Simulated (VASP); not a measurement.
A run of VASP 6.6.1:

INCAR

```
PREC = Accurate
ENCUT = 400
EDIFF = 1E-6
ISMEAR = 0
SIGMA = 0.1
LREAL = F
LASPH = T
NELM = 120
ALGO = Normal
ISIF = 2
LWAVE = F
LCHARG = F
LDIPOL = T
IDIPOL = 3
DIPOL = 0.5 0.5 0.500
GGA = PE
NBANDS = 17
GGA_COMPAT = F
NELMDL = -8
```

File KPOINTS:

```
Automatic mesh
0
Gamma
  3 3 1
```

POSCAR

```
BaSr
1.0
    6.4777876600      0.0000000000      0.0000000000
   -3.2388938300      5.6099298400      0.0000000000
    0.0000000000      0.0000000000     17.0000000000
Ba Sr
1 1
Direct
    0.6666666700      0.3333333300      0.5678663900
    0.3333333300      0.6666666700      0.4321336100
```

Potentials or basis: VASP PAW PBE potentials, release 64 (Ba_sv, Sr_sv).

Launch:

```bash
$ cat potpaw_PBE.64/Ba_sv/POTCAR potpaw_PBE.64/Sr_sv/POTCAR > POTCAR
$ mpirun -np 1 vasp_std > vasp.out
```

Hardware: 1 thread of Intel Xeon 8481C, with other jobs on the host.

Estimate the wall time of this run.

It took 65 s on 1 thread of Intel Xeon 8481C, with other jobs on the host, peak memory 0.42 GiB. Counts: scf iterations 23, k points 3.
